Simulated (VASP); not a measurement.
# Zn4Te3O (I-43m) in VASP: single point with PBE

Aim: the single point of Zn4Te3O with PBE.

Everything below comes from runs of VASP 6.6.1. Logs are shortened: lines on timing, memory, paths and dates and some standing lists are left out, and cuts for length are marked.

## (1) The cell of the first run

Symmetry: I-43m, No. 217, cubic system. Conventional cell: a = 7.035 Å, b = 7.035 Å, c = 7.035 Å, α = 90.00°, β = 90.00°, γ = 90.00°. Zn (site symmetry 3m) has 1 O at 2.03 Å within 2.7 Å. Within 3.8 Å of Te (site symmetry -42m) lie 8 Zn at 2.87 to 3.52 Å and 4 Te at 3.52 Å and 2 O at 3.52 Å. O (site symmetry -43m) has 4 Zn at 2.03 Å within 2.7 Å.

The cell was generated, and may not be a known phase.

## (2) Single point, PBE

INCAR reads:

```
PREC = Accurate ; ENCUT = 600
EDIFF = 1E-6 ; ISMEAR = 0
SIGMA = 0.15 ; LREAL = F
LASPH = T ; NELM = 120
ALGO = Normal ; ISIF = 2
LWAVE = F ; LCHARG = T
GGA = PE ; LELF = T
LVHAR = T ; NBANDS = 46
GGA_COMPAT = F
```

KPOINTS reads:

```
Automatic mesh
0
Gamma
  3 3 3
```

POSCAR reads:

```
Zn4Te3O
1.0
   -3.5173798661      3.5173798661      3.5173798661
    3.5173798661     -3.5173798661      3.5173798661
    3.5173798661      3.5173798661     -3.5173798661
Zn Te O
4 3 1
Direct
    0.0000000000      0.0000000000      0.3339900879
    0.0000000000      0.3339900879      0.0000000000
    0.3339900879      0.0000000000      0.0000000000
    0.6660099121      0.6660099121      0.6660099121
    0.5000000000      0.0000000000      0.5000000000
    0.0000000000      0.5000000000      0.5000000000
    0.5000000000      0.5000000000      0.0000000000
    0.0000000000      0.0000000000      0.0000000000
```

Potentials or basis: VASP PAW PBE potentials, release 64 (Zn, Te, O).

The run is started by

```sh
$ cat potpaw_PBE.64/Zn/POTCAR potpaw_PBE.64/Te/POTCAR potpaw_PBE.64/O/POTCAR > POTCAR
$ mpirun -np 1 vasp_std > vasp.out
```

OUTCAR:

```text
PREC = Accurate
   ENCUT = 600
   EDIFF = 1E-6
   ISMEAR = 0
   LREAL = F
   LASPH = T
   NELM = 120
   ISIF = 2
   GGA = PE

 ion  position               nearest neighbor table
   1  0.000  0.000  0.334-   8 2.03   6 2.87   5 2.87   7 2.87
   2  0.000  0.334  0.000-   8 2.03   7 2.87   6 2.87   5 2.87
   3  0.334  0.000  0.000-   8 2.03   7 2.87   5 2.87   6 2.87
   4  0.666  0.666  0.666-   8 2.03   6 2.87   7 2.87   5 2.87
   5  0.500  0.000  0.500-   2 2.87   4 2.87   3 2.87   1 2.87   6 3.52   7 3.52   7 3.52   6 3.52

   6  0.000  0.500  0.500-   3 2.87   4 2.87   2 2.87   1 2.87   5 3.52   7 3.52   7 3.52   5 3.52

   7  0.500  0.500  0.000-   1 2.87   4 2.87   3 2.87   2 2.87   5 3.52   5 3.52   6 3.52   6 3.52

   8  0.000  0.000  0.000-   1 2.03   2 2.03   3 2.03   4 2.03

  LATTYP: Found a body centered cubic cell.
 ALAT       =     7.0347597322

  Lattice vectors:

 A1 = (  -3.5173798661,   3.5173798661,   3.5173798661)
 A2 = (   3.5173798661,  -3.5173798661,   3.5173798661)
 A3 = (   3.5173798661,   3.5173798661,  -3.5173798661)

Analysis of symmetry for initial positions (statically):
=====================================================================
 Subroutine PRICEL returns:
 Original cell was already a primitive cell.

 Routine SETGRP: Setting up the symmetry group for a
 body centered cubic supercell.

 Subroutine GETGRP returns: Found 24 space group operations
 (whereof 24 operations were pure point group operations)
 out of a pool of 48 trial point group operations.

The static configuration has the point symmetry T_d .

Analysis of symmetry for dynamics (positions and initial velocities):
=====================================================================
 Subroutine PRICEL returns:
 Original cell was already a primitive cell.

 Routine SETGRP: Setting up the symmetry group for a
 body centered cubic supercell.

 Subroutine GETGRP returns: Found 24 space group operations
 (whereof 24 operations were pure point group operations)
 out of a pool of 48 trial point group operations.

The dynamic configuration has the point symmetry T_d .

 Subroutine INISYM returns: Found 24 space group operations
 (whereof 24 operations are pure point group operations),
 and found     1 'primitive' translations

----------------------------------------------------------------------------------------

                                     Primitive cell

  volume of cell :     174.0675

  direct lattice vectors                    reciprocal lattice vectors
    -3.517379866  3.517379866  3.517379866     0.000000000  0.142151266  0.142151266
     3.517379866 -3.517379866  3.517379866     0.142151266  0.000000000  0.142151266
     3.517379866  3.517379866 -3.517379866     0.142151266  0.142151266  0.000000000

  length of vectors
     6.092280638  6.092280638  6.092280638     0.201032248  0.201032248  0.201032248

  position of ions in fractional coordinates (direct lattice)
     0.000000000  0.000000000  0.333990088
     0.000000000  0.333990088  0.000000000
     0.333990088  0.000000000  0.000000000
     0.666009912  0.666009912  0.666009912
     0.500000000  0.000000000  0.500000000
     0.000000000  0.500000000  0.500000000
     0.500000000  0.500000000  0.000000000
     0.000000000  0.000000000  0.000000000

  ion indices of the primitive-cell ions
   primitive index   ion index
                 1           1
                 2           2
                 3           3
                 4           4
                 5           5
                 6           6
                 7           7
                 8           8

----------------------------------------------------------------------------------------

 KPOINTS: Automatic mesh

Automatic generation of k-mesh.
 Grid dimensions read from file:
 generate k-points for:    3    3    3

 Generating k-lattice:

  Cartesian coordinates                     Fractional coordinates (reciprocal lattice)
     0.000000000  0.047383755  0.047383755     0.333333333  0.000000000  0.000000000
     0.047383755  0.000000000  0.047383755     0.000000000  0.333333333  0.000000000
     0.047383755  0.047383755  0.000000000     0.000000000  0.000000000  0.333333333

  Length of vectors
     0.067010749  0.067010749  0.067010749

  Shift w.r.t. Gamma in fractional coordinates (k-lattice)
     0.000000000  0.000000000  0.000000000

 Subroutine IBZKPT returns following result:
 ===========================================

 Found      4 irreducible k-points:

 Following reciprocal coordinates:
            Coordinates               Weight
  0.000000  0.000000  0.000000      1.000000
  0.333333  0.000000  0.000000     12.000000
  0.333333  0.333333  0.000000      8.000000
 -0.333333  0.333333  0.333333      6.000000
   k-points           NKPTS =      4   k-points in BZ     NKDIM =      4   number of bands    NBANDS=     46
   number of dos      NEDOS =    301   number of ions     NIONS =      8
   total plane-waves  NPLWV = 125000
   dimension x,y,z NGX =    50 NGY =   50 NGZ =   50
   dimension x,y,z NGXF=   100 NGYF=  100 NGZF=  100
   ions per type =               4   3   1
   NGX,Y,Z   is equivalent  to a cutoff of  13.64, 13.64, 13.64 a.u.
   NGXF,Y,Z  is equivalent  to a cutoff of  27.29, 27.29, 27.29 a.u.
 SYSTEM =  unknown system
   PREC   = accura    normal or accurate (medium, high low for compatibility)
   ISTART =      0    job   : 0-new  1-cont  2-samecut
   ICHARG =      2    charge: 1-file 2-atom 10-const
   ISPIN  =      1    spin polarized calculation?
   LNONCOLLINEAR =      F non collinear calculations
   LSORBIT =      F    spin-orbit coupling
   LASPH  =      T    aspherical Exc in radial PAW
   ENCUT  =  600.0 eV  44.10 Ry    6.64 a.u.  12.17 12.17 12.17*2*pi/ulx,y,z
   NELM   =    120;   NELMIN=  2; NELMDL= -5     # of ELM steps
   EDIFF  = 0.1E-05   stopping-criterion for ELM
   LREAL  =      F    real-space projection
   EDIFFG = 0.1E-04   stopping-criterion for IOM
   NSW    =      0    number of steps for IOM
   IBRION =     -1    ionic relax: 0-MD 1-quasi-New 2-CG
   NFREE  =      0    steps in history (QN), initial steepest desc. (CG)
   ISIF   =      2    stress and relaxation
   ISYM   =      2    0-nonsym 1-usesym 2-fastsym
   POTIM  = 0.5000    time-step for ionic-motion
   TEBEG  =    0.0;   TEEND  =   0.0 temperature during run
   PSTRESS=    0.0 pullay stress
   NELECT =      72.0000    total number of electrons
   NUPDOWN=      -1.0000    fix difference up-down
   EMIN   =  10.00;   EMAX   =-10.00  energy-range for DOS
   EFERMI =   0.00;   METHOD = LEGACY
   ISMEAR =     0;   SIGMA  =   0.15  broadening in eV -4-tet -1-fermi 0-gaus
   EFERMI_NEDOS =   21; number of points for ismear=-14 and -15
   IALGO  =     38    algorithm
   IMIX   =      4    mixing-type and parameters
     AMIX     =   0.40;   BMIX     =  1.00
     AMIX_MAG =   1.60;   BMIX_MAG =  1.00
  volume/ion in A,a.u.               =      21.76       146.83
  Fermi-wavevector in a.u.,A,eV,Ry     =   1.219775  2.305041 20.243442  1.487851
  Thomas-Fermi vector in A             =   2.355015
   LORBIT       =      0    0 simple, 1 ext, 2 COOP (PROOUT), +10 PAW based schemes
   GGA     = PE    functional components
   LHFCALC =     F    Hartree Fock is set to
   AEXX    =    0.0000 exact exchange contribution
   IVDW    =     0    specifies the selected vdW correction
   LEPSILON=     F    determine dielectric tensor
   LRPA    =     F    only Hartree local field effects (RPA)
 non-spin polarized calculation
 Gauss-broadening in eV      SIGMA  =   0.15
  energy-cutoff  :      600.00
  volume of cell :      174.07
 maximum number of plane-waves:      5825
 NGX is ok and might be reduce to    50
   NGX = 25   NGY = 25   NGZ = 25

 number of electron      72.0000007 magnetization

 Free energy of the ion-electron system (eV)
  ---------------------------------------------------
  ext. energy  EPLUGINS =         0.00000000
  ---------------------------------------------------
  free energy    TOTEN  =       -19.92647408 eV

  energy without entropy =      -19.87156914  energy(sigma->0) =      -19.89902161

 E-fermi :   5.0004     XC(G=0): -10.0246

 val. band max:        4.7291352045   @ k =   0.3333   0.0000   0.0000
 cond. band min:       5.0519444523   @ k =   0.3333   0.0000   0.0000
 fundamental gap:      0.3228092478
 Fermi energy:         5.0003785814

 k-point     1 :       0.0000    0.0000    0.0000
  band No.  band energies     occupation
      1     -13.9750      2.00000
      2      -7.9282      2.00000
      3      -6.1085      2.00000
      4      -6.1085      2.00000
      5      -2.7063      2.00000
      6      -2.7063      2.00000
[... 38 lines left out ...]
     45      11.6630      0.00000
     46      11.6630      0.00000

 k-point     2 :       0.3333    0.0000    0.0000
  band No.  band energies     occupation
      1     -13.9693      2.00000
      2      -7.5868      2.00000
      3      -6.5792      2.00000
      4      -6.2171      2.00000
      5      -2.7636      2.00000
      6      -2.7565      2.00000
[... 38 lines left out ...]
     45      10.0351      0.00000
     46      10.9097      0.00000

 k-point     3 :       0.3333    0.3333    0.0000
  band No.  band energies     occupation
      1     -13.9664      2.00000
      2      -7.0827      2.00000
      3      -7.0827      2.00000
      4      -6.3452      2.00000
      5      -2.7691      2.00000
      6      -2.7691      2.00000
[... 38 lines left out ...]
     45       9.9995      0.00000
     46       9.9995      0.00000

 k-point     4 :      -0.3333    0.3333    0.3333
  band No.  band energies     occupation
      1     -13.9660      2.00000
      2      -7.3513      2.00000
      3      -6.9136      2.00000
      4      -5.9233      2.00000
      5      -2.8393      2.00000
      6      -2.8393      2.00000
[... 38 lines left out ...]
     45       9.4840      0.00000
     46      10.2267      0.00000

------------------------ aborting loop because EDIFF is reached ----------------------------------------

  FORCE on cell =-STRESS in cart. coord.  units (eV):
  Direction    XX          YY          ZZ          XY          YZ          ZX
  --------------------------------------------------------------------------------------
  -------------------------------------------------------------------------------------
  Total        0.1415075      0.1415075      0.1415075      0.0000000      0.0000000      0.0000000
  in kB        1.3024839      1.3024839      1.3024839      0.0000000      0.0000000      0.0000000
  external PRESSURE =       1.3024839 kB  Pullay stress =       0.0000000 kB

 VOLUME and BASIS-vectors are now :
 -----------------------------------------------------------------------------
  energy-cutoff  :      600.00
  volume of cell :      174.07
      direct lattice vectors                 reciprocal lattice vectors
    -3.517379866  3.517379866  3.517379866     0.000000000  0.142151266  0.142151266
     3.517379866 -3.517379866  3.517379866     0.142151266  0.000000000  0.142151266
     3.517379866  3.517379866 -3.517379866     0.142151266  0.142151266  0.000000000

 POSITION                                       TOTAL-FORCE (eV/Angst)
 -----------------------------------------------------------------------------------
      1.17477      1.17477     -1.17477        -0.003476     -0.003476      0.003476
      1.17477     -1.17477      1.17477        -0.003476      0.003476     -0.003476
     -1.17477      1.17477      1.17477         0.003476     -0.003476     -0.003476
      2.34261      2.34261      2.34261         0.003476      0.003476      0.003476
      0.00000      3.51738      0.00000         0.000000     -0.000000     -0.000000
      3.51738      0.00000      0.00000         0.000000      0.000000     -0.000000
      0.00000      0.00000      3.51738         0.000000     -0.000000     -0.000000
      0.00000      0.00000      0.00000         0.000000     -0.000000     -0.000000
 -----------------------------------------------------------------------------------
    total drift:                               -0.000001     -0.000001     -0.000006

  FREE ENERGIE OF THE ION-ELECTRON SYSTEM (eV)
  ---------------------------------------------------
  free  energy   TOTEN  =       -19.9264740772 eV

  energy  without entropy=      -19.8715691406  energy(sigma->0) =      -19.89902161
```

Wall time 73 s (1 thread of Intel Xeon 8481C, shared host); peak memory 0.36 GiB.

What came out:

* Free energy: -19.9265 eV
* Pressure: 0.1 GPa
* Largest force: 0.006 eV/Å
* Band gap on the k mesh: zero (bands 36 and 37 overlap by 1.77 eV)

Forces on the atoms (eV/Å):
```
Zn  -0.003 -0.003  0.003
Zn  -0.003  0.003 -0.003
Zn   0.003 -0.003 -0.003
Zn   0.003  0.003  0.003
Te   0.000  0.000  0.000
Te   0.000  0.000  0.000
Te   0.000  0.000  0.000
O    0.000  0.000  0.000
```

Caveat: the k points lie up to 0.42 Å⁻¹ apart, too coarse for converged energies and pressures of a metal; spin-orbit coupling is left out, which moves the levels of the heavy elements.

The gap in the log of VASP goes by the Fermi energy; the results here count the filled bands.